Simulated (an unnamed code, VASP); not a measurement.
VI in VASP and in the unnamed code

File POSCAR:

```
VI
1.0
    3.8459713320      0.0000000000      0.0000000000
    0.0000000000      3.8459713320      0.0000000000
    0.0000000000      0.0000000000      3.8459713320
V I
1 1
Direct
    0.0000000000      0.0000000000      0.0000000000
    0.5000000000      0.5000000000      0.5000000000
```

The input INCAR.step1:

```
SYSTEM = VI
ALGO = Normal
EDIFF = 1E-4
ENCUT = 600
GGA = PE
ISMEAR = 0
ISPIN = 2
LASPH = .TRUE.
LCHARG = .FALSE.
LMAXMIX = 4
LREAL = .FALSE.
LWAVE = .TRUE.
MAGMOM = 3.9 0
NELM = 150
PREC = Accurate
SIGMA = 0.1
```

Contents of INCAR.step2:

```
SYSTEM = VI
ALGO = Normal
EDIFF = 1E-6
EDIFFG = -0.04
ENCUT = 600
IBRION = 2
ISIF = 3
ISMEAR = 0
ISPIN = 2
ISTART = 1
LASPH = .TRUE.
LCHARG = .FALSE.
LMAXMIX = 4
LMIXTAU = .TRUE.
LORBIT = 11
LREAL = .FALSE.
LWAVE = .FALSE.
MAGMOM = 3.9 0
METAGGA = R2SCAN
NELM = 150
NSW = 90
PREC = Accurate
SIGMA = 0.1
```

The input KPOINTS:

```
k-points
0
G
  4 4 4
  0 0 0
```

Input for the unnamed code:

```yaml
crystal:
  lattice:
    - [3.845971332, 0.0, 0.0]
    - [0.0, 3.845971332, 0.0]
    - [0.0, 0.0, 3.845971332]
  atoms:
    - { symbol: V, position: [0.0, 0.0, 0.0], spin: 3.9 }
    - { symbol: I, position: [0.5, 0.5, 0.5] }
basis:
  ecutwfc: 500
kpoints:
  mp_grid: { grid: [4, 4, 4] }
hamiltonian:
  xc: r2scan
scf:
  occupations: { method: gaussian, width: 0.1 }
  lower_state_search: "off"
output:
  forces: true
  stress: true
  eigenvalues: true
  populations: true
magnetization:
  spin_polarized: true
relax:
  adjacent_minimum: "off"
  f_tol: 0.04
  max_steps: 70
  cell: { stress_tol: 0.4 }
```

Alike in both runs: task relaxation of cell and atoms; functional r2SCAN; k mesh 4 × 4 × 4; occupations gaussian, width 0.1 eV; collinear spin.

|  | VASP | unnamed code |
| --- | --- | --- |
| version | VASP 6.6.1 | unnamed code |
| potentials or method | VASP PAW PBE potentials, release 64 (V_sv, I) | scalar-relativistic, plane waves, PAW |
| plane-wave cutoff (eV) | 600 | 500 |
| valence electrons in the cell | 20 | 30 |

|  | VASP | unnamed code | unnamed code less VASP |
| --- | --- | --- | --- |
| gap on the k mesh at the Fermi level, each at its own relaxed structure (eV) | none | none | - |
| net moment per atom (μB) | 1.95 | 1.95 | 0.000 |
| size of the moment on the site where the two differ most (μB) | 3.19 | 3.42 | +0.229 |
| relaxed volume (Å³/atom) | 24.95 | 24.94 | -0.013 |
| relaxed length of the cell vector where the two differ most in proportion (Å) | 3.682 | 3.681 | -0.0007 |

VASP's potentials were made for PBE, not for r2SCAN. Site moments also hang on the region over which each program counts them. A gap of «none» marks a metal or a gap that the smearing closes. VASP's potentials hold 20 valence electrons a cell and the unnamed code's 30, so a difference there can come from the potentials and not from the codes.

The k mesh is coarse, so the values compare programs but aren't converged. Spin-orbit coupling is off throughout.

Time and hardware:

- unnamed code: 16 s of wall time on 1 thread of an Intel Xeon 6975P-C (Granite Rapids), started by `dft run input.yaml --threads 1 --pin off --max-ram 2560MiB --backend cpu --events-out ev --progress --plain --runs-dir out`.

Each run was timed once on a host shared with other jobs, which can slow it. The unnamed code's time covers its whole relaxation, of 5 steps. The unnamed code was a development build. These times show the scale of the cost.
